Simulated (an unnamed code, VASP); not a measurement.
Si5C19: VASP beside the unnamed code

```
CELL_PARAMETERS angstrom
-3.96171 -3.94623 0.00291
0.00582 3.93750 3.96805
-3.94155 3.92898 -3.96536
ATOMIC_POSITIONS crystal
C 0.51718 0.01311 0.97753
C 0.83334 0.17448 0.64820
C 0.68318 0.35410 0.33148
C 0.15500 0.32542 0.33874
C 0.50854 0.49606 0.02340
C 0.99351 0.49272 0.01087
C 0.68051 0.82365 0.34524
C 0.13893 0.81712 0.33036
C 0.36381 0.18453 0.93217
C 0.82496 0.17702 0.89618
C 0.68362 0.32542 0.55947
C 0.13629 0.32130 0.56400
C 0.51194 0.50147 0.26107
C 0.99042 0.49416 0.24785
C 0.33149 0.65765 0.93841
C 0.82217 0.63478 0.94210
C 0.68263 0.86112 0.57673
C 0.16412 0.82993 0.55991
C 0.98989 0.99097 0.27237
Si 0.00003 0.00086 0.00621
Si 0.33691 0.17157 0.65822
Si 0.83303 0.66284 0.67146
Si 0.33218 0.66470 0.66666
Si 0.50169 0.99725 0.24451
```

Alike in both runs: task single point; functional PBE; k mesh 7 × 7 × 5; occupations gaussian, width 0.02 eV; no spin polarisation.

```csv
,VASP,unnamed code
version,VASP 6.6.1,unnamed code
potentials or method,"VASP PAW PBE potentials, release 64 (C, Si)","scalar-relativistic, plane waves, PAW"
plane-wave cutoff (eV),520,420
valence electrons in the cell,96,96
```

|  | VASP | unnamed code | unnamed code less VASP |
| --- | --- | --- | --- |
| gap on the k mesh at the Fermi level (eV) | 1.13 | 1.14 | +0.007 |
| least direct gap on the mesh (eV) | 1.13 | 1.14 | +0.007 |
| pressure (GPa) | -0.1 | -0.1 | -0.08 |
| traceless stress, the component that is largest in VASP (GPa) | -0.07 | -0.08 | -0.011 |
| rms of the force components (eV/Å) | 0.013 | 0.010 | -0.0034 |

Atom by atom the forces differ by 0.010 eV/Å (rms over components).

Run times:

|  | VASP | unnamed code |
| --- | --- | --- |
| wall time | not given | 71 s |
| run on | 4 cores (one MPI rank each) | 4 threads |
| processor | Intel Xeon Platinum 8259CL (Skylake/Cascade Lake) | Intel Xeon Platinum 8259CL (Skylake/Cascade Lake) |
| launch command | `mpirun -np 4 vasp_std > vasp.out` | `dft run input.yaml --threads 4 --pin off --max-ram 9216MiB --backend cpu --events-out ev --progress --plain --runs-dir out` |

Each run was timed once on a shared host, so it is rough. A time includes anything else that the run computed. The unnamed code was a development build.
